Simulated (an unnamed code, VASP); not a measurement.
This is a calculation of MoS2 for VASP 6.6.1.

Contents of INCAR:

```
PREC     = Accurate       # precision mode
ENCUT    = 600            # plane-wave cutoff, eV
EDIFF    = 1E-6           # SCF threshold, eV
ISMEAR   = -1             # smearing method
SIGMA    = 0.05           # smearing width, eV
LREAL    = F              # projectors in reciprocal space
LASPH    = T              # aspherical terms in the spheres
NELM     = 100            # most SCF steps
ALGO     = Normal         # electronic algorithm
ISIF     = 3              # what is computed and relaxed
LWAVE    = F              # write WAVECAR
LCHARG   = F              # write CHGCAR
GGA      = PE             # functional
ALDAC    = 0.0          
AGGAC    = 0.0          
IBRION   = 2              # ionic algorithm
NSW      = 60             # ionic steps
EDIFFG   = -0.01          # ionic threshold
```

File KPOINTS:

```
regular mesh
0
Gamma
  9 9 4
```

POSCAR

```
MoS2
1.0
    3.2274645616      0.0000000000      0.0000000000
   -1.6137322808      2.7950663001      0.0000000000
    0.0000000000      0.0000000000      6.3124734200
Mo S
1 2
Direct
    0.0000000000      0.0000000000      0.5000000000
    0.6666666667      0.3333333333      0.7446806800
    0.3333333333      0.6666666667      0.2553193200
```

Potentials or basis: VASP PAW PBE potentials, release 64 (Mo_sv, S).

Launch:

```bash
$ cat potpaw_PBE.64/Mo_sv/POTCAR potpaw_PBE.64/S/POTCAR > POTCAR
$ mpirun -np 1 vasp_std > vasp.out
```

Problem. Set up the same calculation for the unnamed code. Potentials there: unnamed-code PAW.

Solution. As run (the cutoff follows the program's own potentials):

The input input.yaml:

```yaml
crystal:
  lattice:
    - [3.2274645616, 0.0, 0.0]
    - [-1.6137322808, 2.7950663001, 0.0]
    - [0.0, 0.0, 6.31247342]
  atoms:
    - { symbol: Mo, position: [0.0, 0.0, 0.5] }
    - { symbol: S, position: [0.6666666667, 0.3333333333, 0.74468068] }
    - { symbol: S, position: [0.3333333333, 0.6666666667, 0.25531932] }
hamiltonian:
  xc: { exchange: pbe, correlation: none }
  pseudopotentials: { kind: paw }
kpoints:
  mp_grid: { grid: [9, 9, 4] }
scf:
  occupations: { method: fermi_dirac, width: 0.05 }
output:
  forces: true
  stress: true
relax:
  f_tol: 0.01
  max_steps: 40
  cell: { stress_tol: 0.05 }
```

Potentials or basis: unnamed-code PAW.

Command:

```bash
$ dft run input.yaml --threads 2 --pin off --max-ram 5120MiB --backend cpu --events-out ev --progress --plain --runs-dir out
```

Both were run:

|  | VASP | unnamed code | unnamed code less VASP |
| --- | --- | --- | --- |
| relaxed volume (Å³/atom) | 26.37 | 27.27 | +0.900 |
| relaxed length of the cell vector where the two differ most in proportion (Å) | 7.739 | 7.993 | +0.2545 |

VASP's potentials were made for PBE, not for PBE exchange alone.

Noted on VASP's run: the volume moved by over 15 %. Noted on the unnamed code's run: the volume moved by over 15 %; the plane-wave basis is chosen anew once the cell has moved, so the energies of steps on either side of that aren't comparable.

How long it took:

|  | VASP | unnamed code |
| --- | --- | --- |
| wall time | not given | 5.4 s |
| run on | 1 core | 2 threads |
| processor | Intel Xeon 8259CL | AMD EPYC 9B45 (Zen 5) |
| launch command | `mpirun -np 1 vasp_std > vasp.out` | `dft run input.yaml --threads 2 --pin off --max-ram 5120MiB --backend cpu --events-out ev --progress --plain --runs-dir out` |

Each time is that of a single run on a shared host, so it is rough. The unnamed code's time covers its whole relaxation, of 13 steps. The unnamed code was a development build.
